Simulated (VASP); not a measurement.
# Bi (Im-3m) in VASP: notebook

Bi is run at these levels: PBEsol; tasks: relaxation of cell and atoms, single point.

Program: VASP 6.6.1. These are calculated values, not measurements. Logs are shortened: lines on timing, memory, paths and dates and some standing lists are left out, and cuts for length are marked.

### 1 The cell of the first run

It takes space group Im-3m (No. 229, cubic). The conventional cell has a = 3.654 Å, b = 3.654 Å, c = 3.654 Å, α = 90.00°, β = 90.00°, γ = 90.00°. Bi (site symmetry m-3m) has 14 Bi at 3.16 to 3.65 Å within 4.2 Å.

This isn't the form of Bi at room conditions, which is rhombohedral.

### 2 Relaxation of cell and atoms, PBEsol, target pressure 20.2 GPa, at which the enthalpy is minimised

INCAR

```
SYSTEM = Bi
PREC = Accurate
ENCUT = 500
EDIFF = 1E-7
ISMEAR = 0
SIGMA = 0.1
LREAL = .FALSE.
LASPH = .TRUE.
NELM = 120
ALGO = Normal
ISIF = 3
LWAVE = .FALSE.
LCHARG = .FALSE.
GGA = PS
IBRION = 2
NSW = 100
EDIFFG = -0.002
PSTRESS = 202.0
GGA_COMPAT = .FALSE.
NELMIN = 4
```

KPOINTS

```
regular mesh
0
G
  16 16 16
  0 0 0
```

POSCAR

```
Bi
1.0
   -1.8268026886      1.8268026886      1.8268026886
    1.8268026886     -1.8268026886      1.8268026886
    1.8268026886      1.8268026886     -1.8268026886
Bi
1
Direct
    0.0000000000      0.0000000000      0.0000000000
```

Potentials or basis: VASP PAW PBE potentials, release 64 (Bi_d).

Launch:

```bash
$ cat potpaw_PBE.64/Bi_d/POTCAR > POTCAR
$ mpirun -np 1 vasp_std > vasp.out
```

OUTCAR:

```text
SYSTEM = Bi
   PREC = Accurate
   ENCUT = 500
   EDIFF = 1E-7
   ISMEAR = 0
   LREAL = .FALSE.
   LASPH = .TRUE.
   NELM = 120
   ISIF = 3
   GGA = PS
   IBRION = 2
   NSW = 100
   EDIFFG = -0.002
   PSTRESS = 202.0
   NELMIN = 4

 ion  position               nearest neighbor table
   1  0.000  0.000  0.000-

  LATTYP: Found a body centered cubic cell.
 ALAT       =     3.6536053772

  Lattice vectors:

 A1 = (  -1.8268026886,   1.8268026886,   1.8268026886)
 A2 = (   1.8268026886,  -1.8268026886,   1.8268026886)
 A3 = (   1.8268026886,   1.8268026886,  -1.8268026886)

Analysis of symmetry for initial positions (statically):
=====================================================================
 Subroutine PRICEL returns:
 Original cell was already a primitive cell.

 Routine SETGRP: Setting up the symmetry group for a
 body centered cubic supercell.

 Subroutine GETGRP returns: Found 48 space group operations
 (whereof 48 operations were pure point group operations)
 out of a pool of 48 trial point group operations.

The static configuration has the point symmetry O_h .

Analysis of symmetry for dynamics (positions and initial velocities):
=====================================================================
 Subroutine PRICEL returns:
 Original cell was already a primitive cell.

 Routine SETGRP: Setting up the symmetry group for a
 body centered cubic supercell.

 Subroutine GETGRP returns: Found 48 space group operations
 (whereof 48 operations were pure point group operations)
 out of a pool of 48 trial point group operations.

The dynamic configuration has the point symmetry O_h .

 Subroutine INISYM returns: Found 48 space group operations
 (whereof 48 operations are pure point group operations),
 and found     1 'primitive' translations

----------------------------------------------------------------------------------------

                                     Primitive cell

  volume of cell :      24.3857

  direct lattice vectors                    reciprocal lattice vectors
    -1.826802689  1.826802689  1.826802689     0.000000000  0.273702247  0.273702247
     1.826802689 -1.826802689  1.826802689     0.273702247  0.000000000  0.273702247
     1.826802689  1.826802689 -1.826802689     0.273702247  0.273702247  0.000000000

  length of vectors
     3.164115072  3.164115072  3.164115072     0.387073429  0.387073429  0.387073429

  position of ions in fractional coordinates (direct lattice)
     0.000000000  0.000000000  0.000000000

  ion indices of the primitive-cell ions
   primitive index   ion index
                 1           1

----------------------------------------------------------------------------------------

 KPOINTS: regular mesh

Automatic generation of k-mesh.
 Grid dimensions read from file:
 generate k-points for:   16   16   16

 Generating k-lattice:

  Cartesian coordinates                     Fractional coordinates (reciprocal lattice)
     0.000000000  0.017106390  0.017106390     0.062500000  0.000000000  0.000000000
     0.017106390  0.000000000  0.017106390     0.000000000  0.062500000  0.000000000
     0.017106390  0.017106390  0.000000000     0.000000000  0.000000000  0.062500000

  Length of vectors
     0.024192089  0.024192089  0.024192089

  Shift w.r.t. Gamma in fractional coordinates (k-lattice)
     0.000000000  0.000000000  0.000000000

 Subroutine IBZKPT returns following result:
 ===========================================

 Found    145 irreducible k-points:

 Following reciprocal coordinates:
            Coordinates               Weight
  0.000000  0.000000  0.000000      1.000000
  0.062500  0.000000  0.000000     12.000000
  0.125000  0.000000  0.000000     12.000000
  0.187500  0.000000  0.000000     12.000000
  0.250000  0.000000  0.000000     12.000000
  0.312500  0.000000  0.000000     12.000000
[... 16 lines left out ...]
  0.187500  0.187500  0.000000     24.000000
  0.250000  0.187500  0.000000     48.000000
 [... further k-points ...]
   k-points           NKPTS =    145   k-points in BZ     NKDIM =    145   number of bands    NBANDS=     11
   number of dos      NEDOS =    301   number of ions     NIONS =      1
   total plane-waves  NPLWV =  13824
   dimension x,y,z NGX =    24 NGY =   24 NGZ =   24
   dimension x,y,z NGXF=    48 NGYF=   48 NGZF=   48
   ions per type =               1
   NGX,Y,Z   is equivalent  to a cutoff of  12.61, 12.61, 12.61 a.u.
   NGXF,Y,Z  is equivalent  to a cutoff of  25.22, 25.22, 25.22 a.u.
 SYSTEM =  Bi
   PREC   = accura    normal or accurate (medium, high low for compatibility)
   ISTART =      0    job   : 0-new  1-cont  2-samecut
   ICHARG =      2    charge: 1-file 2-atom 10-const
   ISPIN  =      1    spin polarized calculation?
   LNONCOLLINEAR =      F non collinear calculations
   LSORBIT =      F    spin-orbit coupling
   LASPH  =      T    aspherical Exc in radial PAW
   ENCUT  =  500.0 eV  36.75 Ry    6.06 a.u.   5.77  5.77  5.77*2*pi/ulx,y,z
   NELM   =    120;   NELMIN=  4; NELMDL= -5     # of ELM steps
   EDIFF  = 0.1E-06   stopping-criterion for ELM
   LREAL  =      F    real-space projection
   EDIFFG = -.2E-02   stopping-criterion for IOM
   NSW    =    100    number of steps for IOM
   IBRION =      2    ionic relax: 0-MD 1-quasi-New 2-CG
   NFREE  =      1    steps in history (QN), initial steepest desc. (CG)
   ISIF   =      3    stress and relaxation
   ISYM   =      2    0-nonsym 1-usesym 2-fastsym
   POTIM  = 0.5000    time-step for ionic-motion
   TEBEG  =    0.0;   TEEND  =   0.0 temperature during run
   PSTRESS=  202.0 pullay stress
   NELECT =      15.0000    total number of electrons
   NUPDOWN=      -1.0000    fix difference up-down
   EMIN   =  10.00;   EMAX   =-10.00  energy-range for DOS
   EFERMI =   0.00;   METHOD = LEGACY
   ISMEAR =     0;   SIGMA  =   0.10  broadening in eV -4-tet -1-fermi 0-gaus
   EFERMI_NEDOS =   21; number of points for ismear=-14 and -15
   IALGO  =     38    algorithm
   IMIX   =      4    mixing-type and parameters
     AMIX     =   0.40;   BMIX     =  1.00
     AMIX_MAG =   1.60;   BMIX_MAG =  1.00
  volume/ion in A,a.u.               =      24.39       164.56
  Fermi-wavevector in a.u.,A,eV,Ry     =   1.392281  2.631030 26.374170  1.938447
  Thomas-Fermi vector in A             =   2.516039
   LORBIT       =      0    0 simple, 1 ext, 2 COOP (PROOUT), +10 PAW based schemes
   GGA     = PS    functional components
   LHFCALC =     F    Hartree Fock is set to
   AEXX    =    0.0000 exact exchange contribution
   IVDW    =     0    specifies the selected vdW correction
   LEPSILON=     F    determine dielectric tensor
   LRPA    =     F    only Hartree local field effects (RPA)
 conjugate gradient relaxation of ions
 non-spin polarized calculation
 Gauss-broadening in eV      SIGMA  =   0.10
  energy-cutoff  :      500.00
  volume of cell :       24.39
 maximum number of plane-waves:       637
   NGX = 11   NGY = 11   NGZ = 11

--------------------------------------- Ionic step        1  -------------------------------------------

 number of electron      15.0000007 magnetization

 Free energy of the ion-electron system (eV)
  ---------------------------------------------------
  ext. energy  EPLUGINS =         0.00000000
  ---------------------------------------------------
  free energy    TOTEN  =        -3.92846308 eV

  energy without entropy =       -3.92529861  energy(sigma->0) =       -3.92688084

------------------------ aborting loop because EDIFF is reached ----------------------------------------

  FORCE on cell =-STRESS in cart. coord.  units (eV):
  Direction    XX          YY          ZZ          XY          YZ          ZX
  --------------------------------------------------------------------------------------
  -------------------------------------------------------------------------------------
  Total        3.0987739      3.0987739      3.0987739     -0.0000000     -0.0000000      0.0000000
  in kB      203.5942723    203.5942723    203.5942723     -0.0000000     -0.0000000      0.0000000
  external PRESSURE =       1.5942723 kB  Pullay stress =     202.0000000 kB
[... 59 lines left out ...]
  enthalpy is  TOTEN    =        -0.8539056809 eV   P V=        3.0853184873

--------------------------------------- Ionic step        3  -------------------------------------------

 number of electron      15.0000007 magnetization

 Free energy of the ion-electron system (eV)
  ---------------------------------------------------
  ext. energy  EPLUGINS =         0.00000000
  ---------------------------------------------------
  free energy    TOTEN  =        -3.93190827 eV

  energy without entropy =       -3.92876021  energy(sigma->0) =       -3.93033424

 E-fermi :  11.0753     XC(G=0): -11.6500

 val. band max:       11.0691227423   @ k =   0.3125   0.1875   0.1250
 cond. band min:      11.0831872391   @ k =   0.3125   0.1250   0.0625
 fundamental gap:      0.0140644969
 Fermi energy:        11.0753438010

 k-point     1 :       0.0000    0.0000    0.0000
  band No.  band energies     occupation
      1     -12.1069      2.00000
      2     -12.1069      2.00000
      3     -12.1069      2.00000
      4     -11.8265      2.00000
      5     -11.8265      2.00000
      6      -4.3810      2.00000
      7      18.2634      0.00000
      8      18.2634      0.00000
      9      18.2634      0.00000
     10      21.5570      0.00000
     11      21.5570      0.00000
[... 309 lines left out ...]
 k-point    24 :       0.2500    0.1875    0.0000
  band No.  band energies     occupation
      1     -12.1468      2.00000
      2     -12.0380      2.00000
      3     -11.8706      2.00000
      4     -11.8544      2.00000
      5     -11.7583      2.00000
      6      -1.0285      2.00000
      7       7.6791      2.00000
      8      10.8210      1.99968
      9      14.6870      0.00000
     10      20.3463      0.00000
     11      21.5063      0.00000

 [... further k-points ...]

------------------------ aborting loop because EDIFF is reached ----------------------------------------

  FORCE on cell =-STRESS in cart. coord.  units (eV):
  Direction    XX          YY          ZZ          XY          YZ          ZX
  --------------------------------------------------------------------------------------
  -------------------------------------------------------------------------------------
  Total        3.0784141      3.0784141      3.0784141      0.0000000      0.0000000     -0.0000000
  in kB      202.0311287    202.0311287    202.0311287      0.0000000      0.0000000     -0.0000000
  external PRESSURE =       0.0311287 kB  Pullay stress =     202.0000000 kB
[... 16 lines left out ...]
  FREE ENERGIE OF THE ION-ELECTRON SYSTEM (eV)
  ---------------------------------------------------
  free  energy   TOTEN  =        -3.9319082723 eV

  energy  without entropy=       -3.9287602118  energy(sigma->0) =       -3.93033424

  enthalpy is  TOTEN    =        -0.8539685172 eV   P V=        3.0779397551

 reached required accuracy - stopping structural energy minimisation
```

Wall time 25 s (1 thread of Intel Xeon 8481C, shared host); peak memory 0.17 GiB.

What came out:

| Property | Result |
| --- | --- |
| Free energy | -3.9319 eV |
| Relaxed volume | 24.41 Å³/atom |
| Relaxed cell | a = 3.165 Å, b = 3.165 Å, c = 3.165 Å, α = 109.47°, β = 109.47°, γ = 109.47° |
| Space group after relaxing (to 0.1 Å) | Im-3m (No. 229) |
| Energy change on relaxing (the run minimises the enthalpy) | -3.4 meV/atom |
| Ionic steps | 3 |
| Pressure after relaxing | 20.2 GPa |
| Band gap on the k mesh | zero (an odd number of electrons rules out a gap without spin polarisation) |

Step by step:
```csv
step,energy change (eV),largest force (eV/Å),pressure (GPa),volume (Å³)
1,0.0000,0.0000,20.36,24.39
2,-0.0108,0.0000,19.86,24.47
3,-0.0034,0.0000,20.20,24.41
```

Final structure:
```cif
data_structure
_symmetry_space_group_name_H-M 'P 1'
_symmetry_Int_Tables_number 1
_cell_length_a 3.1653
_cell_length_b 3.1653
_cell_length_c 3.1653
_cell_angle_alpha 109.471
_cell_angle_beta 109.471
_cell_angle_gamma 109.471
_cell_volume 24.41
loop_
_atom_site_label
_atom_site_type_symbol
_atom_site_fract_x
_atom_site_fract_y
_atom_site_fract_z
_atom_site_occupancy
Bi1 Bi 0.00000 0.00000 0.00000 1
```

Caveat: the cell is relaxed towards a set pressure, so the run minimises the enthalpy, not the energy; the PAW data sets were made with another functional, which shifts forces and pressure a little; spin-orbit coupling is left out, which moves the levels of the heavy elements.

### 3 Single point, PBEsol

INCAR

```
SYSTEM = Bi
ALGO = Normal
EDIFF = 1E-6
ENCUT = 500
GGA = PS
GGA_COMPAT = .False.
ISIF = 2
ISMEAR = 0
LASPH = .True.
LCHARG = .False.
LREAL = .False.
LWAVE = .False.
NBANDS = 14
NELM = 120
PREC = Accurate
SIGMA = 0.1
```

KPOINTS

```
k-points
0
Gamma
  16 16 16
  0 0 0
```

POSCAR is that of step 2.

Potentials or basis: VASP PAW PBE potentials, release 64 (Bi_d).

Launch:

```bash
$ cat potpaw_PBE.64/Bi_d/POTCAR > POTCAR
$ mpirun -np 1 vasp_std > vasp.out
```

Wall time 17 s (1 thread of Intel Xeon 8481C, shared host); peak memory 0.17 GiB.

It converged, with:

```
Free energy            : -3.9285 eV
Pressure               : 20.4 GPa
Band gap on the k mesh : zero (an odd number of electrons rules out a gap without spin polarisation)
```

Levels at points of the mesh, in eV from the Fermi level:
```tsv
k point	band 4	band 5	band 6	band 7	band 8	band 9	band 10	band 11
(0.00, 0.00, 0.00)	-22.90	-22.90	-15.47	7.20	7.20	7.20	10.48	10.48
(0.50, 0.00, 0.00)	-22.91	-22.72	-10.81	-6.62	2.14	4.10	7.08	8.38
(0.50, 0.50, 0.50)	-22.77	-22.77	-7.38	-2.36	-2.36	-2.36	3.39	3.39
```

Caveat: the cell stands under pressure; the PAW data sets were made with another functional, which shifts forces and pressure a little; spin-orbit coupling is left out, which moves the levels of the heavy elements.
